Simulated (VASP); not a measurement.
# Br (P6/mmm) in VASP: a series of runs

Br is run at these levels: PBE; tasks: relaxation of cell and atoms, single point.

All numbers are computed with VASP 6.6.1; they aren't measurements. Logs are shortened: lines on timing, memory, paths and dates and some standing lists are left out, and cuts for length are marked.

## (1) The cell of the first run

It takes space group P6/mmm (No. 191, hexagonal). Conventional cell: a = 3.112 Å, b = 3.112 Å, c = 2.452 Å, α = 90.00°, β = 90.00°, γ = 120.00°. Within 3.2 Å of Br (site symmetry 6/mmm) lie 8 Br at 2.45 to 3.11 Å.

## (2) Relaxation of cell and atoms, PBE, target pressure 25 GPa, at which the enthalpy is minimised

INCAR

```
  PREC = Accurate
  ENCUT = 500
  EDIFF = 1E-7
  ISMEAR = -1
  SIGMA = 0.1
  LREAL = False
  LASPH = True
  NELM = 120
  ALGO = Normal
  ISIF = 3
  LWAVE = False
  LCHARG = False
  GGA = PE
  IBRION = 2
  NSW = 32
  EDIFFG = -0.005
  PSTRESS = 250.0
  GGA_COMPAT = False
  NELMIN = 4
```

KPOINTS

```
Automatic mesh
0
Gamma
  15 15 14
```

POSCAR

```
Br
1.0
    3.1118072683      0.0000000000      0.0000000000
   -1.5559036341      2.6949041460      0.0000000000
    0.0000000000      0.0000000000      2.4523171035
Br
1
Direct
    0.0000000000      0.0000000000      0.0000000000
```

Potentials or basis: VASP PAW PBE potentials, release 64 (Br).

On the command line:

```bash
cat potpaw_PBE.64/Br/POTCAR > POTCAR
mpirun -np 1 vasp_std > vasp.out
```

OUTCAR:

```text
PREC = Accurate
   ENCUT = 500
   EDIFF = 1E-7
   ISMEAR = -1
   LREAL = False
   LASPH = True
   NELM = 120
   ISIF = 3
   GGA = PE
   IBRION = 2
   NSW = 32
   EDIFFG = -0.005
   PSTRESS = 250.0
   NELMIN = 4

 ion  position               nearest neighbor table
   1  0.000  0.000  0.000-

  LATTYP: Found a hexagonal cell.
 ALAT       =     3.1118072683
 C/A-ratio  =     0.7880684413

  Lattice vectors:

 A1 = (   3.1118072683,   0.0000000000,   0.0000000000)
 A2 = (  -1.5559036341,   2.6949041460,   0.0000000000)
 A3 = (   0.0000000000,   0.0000000000,   2.4523171035)

Analysis of symmetry for initial positions (statically):
=====================================================================
 Subroutine PRICEL returns:
 Original cell was already a primitive cell.

 Routine SETGRP: Setting up the symmetry group for a
 hexagonal supercell.

 Subroutine GETGRP returns: Found 24 space group operations
 (whereof 24 operations were pure point group operations)
 out of a pool of 24 trial point group operations.

The static configuration has the point symmetry D_6h.

Analysis of symmetry for dynamics (positions and initial velocities):
=====================================================================
 Subroutine PRICEL returns:
 Original cell was already a primitive cell.

 Routine SETGRP: Setting up the symmetry group for a
 hexagonal supercell.

 Subroutine GETGRP returns: Found 24 space group operations
 (whereof 24 operations were pure point group operations)
 out of a pool of 24 trial point group operations.

The dynamic configuration has the point symmetry D_6h.

 Subroutine INISYM returns: Found 24 space group operations
 (whereof 24 operations are pure point group operations),
 and found     1 'primitive' translations

----------------------------------------------------------------------------------------

                                     Primitive cell

  volume of cell :      20.5652

  direct lattice vectors                    reciprocal lattice vectors
     3.111807268  0.000000000  0.000000000     0.321356663  0.185535356  0.000000000
    -1.555903634  2.694904146  0.000000000     0.000000000  0.371070712  0.000000000
     0.000000000  0.000000000  2.452317103     0.000000000  0.000000000  0.407777607

  length of vectors
     3.111807268  3.111807268  2.452317103     0.371070712  0.371070712  0.407777607

  position of ions in fractional coordinates (direct lattice)
     0.000000000  0.000000000  0.000000000

  ion indices of the primitive-cell ions
   primitive index   ion index
                 1           1

----------------------------------------------------------------------------------------

 KPOINTS: Automatic mesh

Automatic generation of k-mesh.
 Grid dimensions read from file:
 generate k-points for:   15   15   14

 Generating k-lattice:

  Cartesian coordinates                     Fractional coordinates (reciprocal lattice)
     0.021423778  0.012369024  0.000000000     0.066666667  0.000000000  0.000000000
     0.000000000  0.024738047  0.000000000     0.000000000  0.066666667  0.000000000
     0.000000000  0.000000000  0.029126972     0.000000000  0.000000000  0.071428571

  Length of vectors
     0.024738047  0.024738047  0.029126972

  Shift w.r.t. Gamma in fractional coordinates (k-lattice)
     0.000000000  0.000000000  0.000000000

 Subroutine IBZKPT returns following result:
 ===========================================

 Found    216 irreducible k-points:

 Following reciprocal coordinates:
            Coordinates               Weight
  0.000000  0.000000  0.000000      1.000000
  0.066667  0.000000  0.000000      6.000000
  0.133333  0.000000  0.000000      6.000000
  0.200000  0.000000  0.000000      6.000000
  0.266667  0.000000  0.000000      6.000000
  0.333333 -0.000000  0.000000      6.000000
[... 16 lines left out ...]
  0.333333  0.200000  0.000000     12.000000
  0.400000  0.200000  0.000000      6.000000
 [... further k-points ...]
   k-points           NKPTS =    216   k-points in BZ     NKDIM =    216   number of bands    NBANDS=      7
   number of dos      NEDOS =    301   number of ions     NIONS =      1
   total plane-waves  NPLWV =  10368
   dimension x,y,z NGX =    24 NGY =   24 NGZ =   18
   dimension x,y,z NGXF=    48 NGYF=   48 NGZF=   36
   ions per type =               1
   NGX,Y,Z   is equivalent  to a cutoff of  12.82, 12.82, 12.20 a.u.
   NGXF,Y,Z  is equivalent  to a cutoff of  25.64, 25.64, 24.40 a.u.
 SYSTEM =  unknown system
   PREC   = accura    normal or accurate (medium, high low for compatibility)
   ISTART =      0    job   : 0-new  1-cont  2-samecut
   ICHARG =      2    charge: 1-file 2-atom 10-const
   ISPIN  =      1    spin polarized calculation?
   LNONCOLLINEAR =      F non collinear calculations
   LSORBIT =      F    spin-orbit coupling
   LASPH  =      T    aspherical Exc in radial PAW
   ENCUT  =  500.0 eV  36.75 Ry    6.06 a.u.   5.67  5.67  4.47*2*pi/ulx,y,z
   NELM   =    120;   NELMIN=  4; NELMDL= -5     # of ELM steps
   EDIFF  = 0.1E-06   stopping-criterion for ELM
   LREAL  =      F    real-space projection
   EDIFFG = -.5E-02   stopping-criterion for IOM
   NSW    =     32    number of steps for IOM
   IBRION =      2    ionic relax: 0-MD 1-quasi-New 2-CG
   NFREE  =      1    steps in history (QN), initial steepest desc. (CG)
   ISIF   =      3    stress and relaxation
   ISYM   =      2    0-nonsym 1-usesym 2-fastsym
   POTIM  = 0.5000    time-step for ionic-motion
   TEBEG  =    0.0;   TEEND  =   0.0 temperature during run
   PSTRESS=  250.0 pullay stress
   NELECT =       7.0000    total number of electrons
   NUPDOWN=      -1.0000    fix difference up-down
   EMIN   =  10.00;   EMAX   =-10.00  energy-range for DOS
   EFERMI =   0.00;   METHOD = LEGACY
   ISMEAR =    -1;   SIGMA  =   0.10  broadening in eV -4-tet -1-fermi 0-gaus
   EFERMI_NEDOS =   21; number of points for ismear=-14 and -15
   IALGO  =     38    algorithm
   IMIX   =      4    mixing-type and parameters
     AMIX     =   0.40;   BMIX     =  1.00
     AMIX_MAG =   1.60;   BMIX_MAG =  1.00
  volume/ion in A,a.u.               =      20.57       138.78
  Fermi-wavevector in a.u.,A,eV,Ry     =   1.143045  2.160042 17.776715  1.306552
  Thomas-Fermi vector in A             =   2.279741
   LORBIT       =      0    0 simple, 1 ext, 2 COOP (PROOUT), +10 PAW based schemes
   GGA     = PE    functional components
   LHFCALC =     F    Hartree Fock is set to
   AEXX    =    0.0000 exact exchange contribution
   IVDW    =     0    specifies the selected vdW correction
   LEPSILON=     F    determine dielectric tensor
   LRPA    =     F    only Hartree local field effects (RPA)
 conjugate gradient relaxation of ions
 non-spin polarized calculation
  energy-cutoff  :      500.00
  volume of cell :       20.57
 maximum number of plane-waves:       549
 NGX is ok and might be reduce to    24

--------------------------------------- Ionic step        1  -------------------------------------------

 number of electron       6.9999999 magnetization

 Free energy of the ion-electron system (eV)
  ---------------------------------------------------
  ext. energy  EPLUGINS =         0.00000000
  ---------------------------------------------------
  free energy    TOTEN  =        -0.96694220 eV

  energy without entropy =       -0.95227430  energy(sigma->0) =       -0.95960825

------------------------ aborting loop because EDIFF is reached ----------------------------------------

  FORCE on cell =-STRESS in cart. coord.  units (eV):
  Direction    XX          YY          ZZ          XY          YZ          ZX
  --------------------------------------------------------------------------------------
  -------------------------------------------------------------------------------------
  Total        3.2113466      3.2113466      3.2177151      0.0000000      0.0000000      0.0000000
  in kB      250.1872229    250.1872229    250.6833725      0.0000000      0.0000000      0.0000000
  external PRESSURE =       0.3526061 kB  Pullay stress =     250.0000000 kB
[... 59 lines left out ...]
  enthalpy is  TOTEN    =         2.2420046962 eV   P V=        3.2110457996

--------------------------------------- Ionic step        3  -------------------------------------------

 number of electron       6.9999999 magnetization

 Free energy of the ion-electron system (eV)
  ---------------------------------------------------
  ext. energy  EPLUGINS =         0.00000000
  ---------------------------------------------------
  free energy    TOTEN  =        -0.96754924 eV

  energy without entropy =       -0.95286460  energy(sigma->0) =       -0.96020692

 E-fermi :   5.1477     XC(G=0): -10.3308

 val. band max:        5.1423001686   @ k =   0.0667   0.0667   0.2857
 cond. band min:       5.1874747540   @ k =   0.3333   0.0667   0.5000
 fundamental gap:      0.0451745854
 Fermi energy:         5.1476637252

 k-point     1 :       0.0000    0.0000    0.0000
  band No.  band energies     occupation
      1     -13.2436      2.00000
      2       4.0823      1.99995
      3       4.0823      1.99995
      4       8.6573      0.00000
      5      11.3755      0.00000
      6      15.9035      0.00000
      7      15.9035      0.00000
[... 221 lines left out ...]
 k-point    24 :       0.4000    0.2000    0.0000
  band No.  band energies     occupation
      1     -11.6032      2.00000
      2      -1.6032      2.00000
      3       0.6875      2.00000
      4       9.6065      0.00000
      5      13.9073      0.00000
      6      18.5154      0.00000
      7      19.4625      0.00000

 [... further k-points ...]

------------------------ aborting loop because EDIFF is reached ----------------------------------------

  FORCE on cell =-STRESS in cart. coord.  units (eV):
  Direction    XX          YY          ZZ          XY          YZ          ZX
  --------------------------------------------------------------------------------------
  -------------------------------------------------------------------------------------
  Total        3.2109283      3.2109283      3.2094141      0.0000000      0.0000000      0.0000000
  in kB      250.1073401    250.1073401    249.9893989      0.0000000      0.0000000      0.0000000
  external PRESSURE =       0.0680264 kB  Pullay stress =     250.0000000 kB
[... 16 lines left out ...]
  FREE ENERGIE OF THE ION-ELECTRON SYSTEM (eV)
  ---------------------------------------------------
  free  energy   TOTEN  =        -0.9675492402 eV

  energy  without entropy=       -0.9528646020  energy(sigma->0) =       -0.96020692

  enthalpy is  TOTEN    =         2.2420009807 eV   P V=        3.2095502209

 reached required accuracy - stopping structural energy minimisation
```

It took 18 s on 1 thread of Intel Xeon 8481C, shared host; peak memory 0.15 GiB.

What came out:

- Free energy: -0.9675 eV
- Relaxed volume: 20.57 Å³/atom
- Relaxed cell: a = 3.112 Å, b = 3.112 Å, c = 2.453 Å, α = 90.00°, β = 90.00°, γ = 120.00°
- Space group after relaxing (to 0.1 Å): P6/mmm (No. 191)
- Energy change on relaxing (the run minimises the enthalpy): -0.6 meV/atom
- Ionic steps: 3
- Pressure after relaxing: 25.0 GPa
- Band gap on the k mesh: zero (an odd number of electrons rules out a gap without spin polarisation)

Step by step:
```
step  energy change (eV)  largest force (eV/Å)  pressure (GPa)  volume (Å³)
   1              0.0000                0.0000           25.04        20.57
   2             -0.0021                0.0000           24.91        20.58
   3             -0.0006                0.0000           25.01        20.57
```

Final structure:
```
Br
1.0
     3.11191    0.00000    0.00000
    -1.55596    2.69499    0.00000
     0.00000    0.00000    2.45262
Br
1
Cartesian
  0.0000 0.0000 0.0000
```

Caveat: the cell is relaxed towards a set pressure, so the run minimises the enthalpy, not the energy; an odd number of electrons without spin polarisation forces a metal; a magnetic or distorted state may lie lower.

## (3) Single point, PBE

INCAR

```
SYSTEM = Br
  ALGO = Normal
  EDIFF = 1E-6
  ENCUT = 500
  GGA = PE
  GGA_COMPAT = .FALSE.
  ISIF = 2
  ISMEAR = -1
  LASPH = .TRUE.
  LCHARG = .FALSE.
  LREAL = .FALSE.
  LWAVE = .FALSE.
  NBANDS = 18
  NELM = 120
  PREC = Accurate
  SIGMA = 0.1
```

KPOINTS

```
k-points
0
G
  8 8 11
  0 0 0
```

POSCAR

```
Br
1.0
    5.2156187412      0.0000000000      0.0000000000
   -2.6078093706      4.5168583263      0.0000000000
    0.0000000000      0.0000000000      2.4954397001
Br
3
Direct
    0.0000000000      0.0000000000      0.0000000000
    0.3333333333      0.6666666667      0.5000000000
    0.6666666667      0.3333333333      0.5000000000
```

Potentials or basis: VASP PAW PBE potentials, release 64 (Br).

On the command line:

```bash
cat potpaw_PBE.64/Br/POTCAR > POTCAR
mpirun -np 1 vasp_std > vasp.out
```

It took 33 s on 1 thread of Intel Xeon 8481C, shared host; peak memory 0.19 GiB.

Results (log left out):

```yaml
Free_energy: -2.5362 eV
Pressure: 25.1 GPa
Band_gap_on_the_k_mesh: zero (an odd number of electrons rules out a gap without spin polarisation)
```

Levels at points of the mesh, in eV from the Fermi level:
| k point | band 7 | band 8 | band 9 | band 10 | band 11 | band 12 | band 13 | band 14 | band 15 | band 16 |
| --- | --- | --- | --- | --- | --- | --- | --- | --- | --- | --- |
| (0.00, 0.00, 0.00) | -5.43 | -0.17 | -0.17 | 3.14 | 4.35 | 4.55 | 7.52 | 10.65 | 11.73 | 11.73 |
| (0.50, 0.00, 0.00) | -2.04 | -2.01 | -1.83 | 3.73 | 3.87 | 4.33 | 6.25 | 9.41 | 9.63 | 10.60 |

Caveat: the cell stands under pressure; an odd number of electrons without spin polarisation forces a metal; a magnetic or distorted state may lie lower.

## (4) Relaxation of cell and atoms, PBE, target pressure 25 GPa, at which the enthalpy is minimised

This run uses another cell than the first one, of 18.93 Å³/atom.

INCAR

```
ALGO = Normal
EDIFF = 1E-7
EDIFFG = -0.005
ENCUT = 500
GGA = PE
GGA_COMPAT = F
IBRION = 2
ISIF = 3
ISMEAR = -1
LASPH = T
LCHARG = F
LREAL = F
LWAVE = F
NELM = 120
NELMIN = 4
NSW = 60
PREC = Accurate
PSTRESS = 250.0
SIGMA = 0.1
```

KPOINTS

```
k-points
0
Gamma
  15 15 14
```

POSCAR

```
Br
1.0
    2.8542585765      0.0000000000      0.0000000000
   -1.4271292882      2.4718604362      0.0000000000
    0.0000000000      0.0000000000      2.6830030619
Br
1
Direct
    0.0000000000      0.0000000000      0.0000000000
```

On the command line:

```bash
cat potpaw_PBE.64/Br/POTCAR > POTCAR
mpirun -np 1 vasp_std > vasp.out
```

Wall time 88 s (1 thread of Intel Xeon 8481C, shared host); peak memory 0.16 GiB.

Results (log left out):

- Free energy: -0.9661 eV
- Relaxed volume: 20.56 Å³/atom
- Relaxed cell: a = 3.112 Å, b = 3.112 Å, c = 2.452 Å, α = 90.00°, β = 90.00°, γ = 120.00°
- Space group after relaxing (to 0.1 Å): P6/mmm (No. 191)
- Energy change on relaxing (the run minimises the enthalpy): -453.5 meV/atom
- Ionic steps: 12
- Pressure after relaxing: 25.0 GPa
- Band gap on the k mesh: zero (an odd number of electrons rules out a gap without spin polarisation)

Step by step:
| step | energy change (eV) | largest force (eV/Å) | pressure (GPa) | volume (Å³) |
| --- | --- | --- | --- | --- |
| 1 | 0.0000 | 0.0000 | 32.99 | 18.93 |
| 2 | -0.4872 | 0.0000 | 15.98 | 21.60 |
| 3 | -0.3929 | 0.0000 | 19.14 | 20.95 |
| 4 | -0.5219 | 0.0000 | 19.08 | 21.23 |
| 5 | -0.5651 | 0.0000 | 20.41 | 21.35 |
| 6 | -0.4313 | 0.0000 | 25.88 | 20.42 |
| 7 | -0.4531 | 0.0000 | 25.00 | 20.56 |
| 8 | -0.4555 | 0.0000 | 24.90 | 20.58 |
| 9 | -0.4557 | 0.0000 | 24.92 | 20.58 |
| 10 | -0.4556 | 0.0000 | 24.91 | 20.58 |
| 11 | -0.4543 | 0.0000 | 24.97 | 20.57 |
| 12 | -0.4535 | 0.0000 | 25.00 | 20.56 |

Final structure:
```
Br
1.0
     3.11164    0.00000    0.00000
    -1.55582    2.69476    0.00000
     0.00000    0.00000    2.45242
Br
1
Direct
  0.00000 0.00000 0.00000
```

Levels at points of the mesh, in eV from the Fermi level:
```csv
k point,band 1,band 2,band 3,band 4,band 5,band 6,band 7
"(0.00, 0.00, 0.00)",-18.39,-1.07,-1.07,3.51,6.23,10.76,10.76
"(0.00, 0.00, 0.50)",-14.69,-8.79,1.38,1.38,12.09,12.11,12.68
```

Caveat: the cell is relaxed towards a set pressure, so the run minimises the enthalpy, not the energy; an odd number of electrons without spin polarisation forces a metal; a magnetic or distorted state may lie lower.

(Part 1 of 2 ends here.)

The gap in the log of VASP goes by the Fermi energy; the results here count the filled bands.